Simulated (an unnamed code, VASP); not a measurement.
MoS2 in VASP and in the unnamed code

File INCAR:

```
PREC = Accurate
ENCUT = 520
EDIFF = 1E-7
ISMEAR = -1
SIGMA = 0.05
LREAL = False
LASPH = True
NELM = 60
ALGO = Normal
ISIF = 2
LWAVE = False
LCHARG = False
GGA = PS
NBANDS = 20
```

Contents of KPOINTS:

```
Automatic mesh
0
Gamma
  13 13 13
```

The input POSCAR:

```
MoS2
1.0
    1.6166824051      0.9516038085      6.1358029001
   -1.5463183085      0.9357888049      6.1199878965
    0.0214858534     -1.7955426634      6.1141992034
Mo S
1 2
Direct
    0.0000000000      0.0000000000      0.0000000000
    0.7484000000      0.7484000000      0.7484000000
    0.5849000000      0.5849000000      0.5849000000
```

Input for the unnamed code:

```yaml
crystal:
  lattice:
    - [1.6166824051, 0.9516038085, 6.1358029001]
    - [-1.5463183085, 0.9357888049, 6.1199878965]
    - [0.0214858534, -1.7955426634, 6.1141992034]
  atoms:
    - { symbol: Mo, position: [0.0, 0.0, 0.0] }
    - { symbol: S, position: [0.7484, 0.7484, 0.7484] }
    - { symbol: S, position: [0.5849, 0.5849, 0.5849] }
kpoints:
  mp_grid: { grid: [13, 13, 13] }
  band_path:
    path:
      - [0.0, 0.0, 0.0]
      - [-0.5, -0.5, -0.5]
      - [0.5, 0.0, 0.0]
      - [0.0, 0.0, 0.0]
      - [0.0, 0.0, 0.5]
      - [0.0, -0.5, 0.0]
      - [0.0, 0.0, 0.0]
      - [0.5, 0.0, 0.5]
      - [-0.5, -0.5, 0.0]
    npoints: 5
scf:
  occupations: { method: fermi_dirac, width: 0.05 }
hamiltonian:
  xc: pbesol
  pseudopotentials: { kind: all_electron, lapw: { basis_error: 0.0005 } }
output:
  forces: true
  stress: true
  eigenvalues: true
```

Change from the starting cell: equal xy, yz and zx shear strains of +1 %.

Alike in both runs: task single point; functional PBEsol; k mesh 13 × 13 × 13; occupations fermi-dirac, width 0.05 eV; no spin polarisation.

|  | VASP | unnamed code |
| --- | --- | --- |
| version | VASP 6.6.1 | unnamed code |
| potentials or method | VASP PAW PBE potentials, release 64 (Mo_sv, S), cutoff 520 eV | all-electron LAPW, scalar-relativistic |

The unnamed code gave:

| Item | Value |
| --- | --- |
| pressure (GPa) | 4.3 |
| traceless stress, the component that is largest in VASP (GPa) | 5.10 |
| rms of the force components (eV/Å) | 0.493 |

Problem. What did VASP give for the same quantities?

Solution. Pressure (GPa): 4.3; traceless stress, the component that is largest in VASP (GPa): 5.09; rms of the force components (eV/Å): 0.492.

VASP's potentials were made for PBE, not for PBEsol. Atom by atom the forces differ by 0.001 eV/Å (rms over components). The unnamed code ran all-electron here, and VASP with PAW potentials.

Run times:

|  | VASP | unnamed code |
| --- | --- | --- |
| wall time | not given | 13 min |
| run on | 1 core | 1 thread |
| processor | virtual AMD Turin | Intel Xeon Platinum 8488C (Sapphire Rapids) |
| launch command | `mpirun -np 1 vasp_std > vasp.out` | `dft run input.yaml --threads 1 --pin off --max-ram 6144MiB --backend cpu --events-out ev --progress --plain --runs-dir out` |

Each run was timed once on a shared host, so it is rough. A run may also have computed things that aren't shown. The unnamed code was a development build. These times show the scale of the cost.
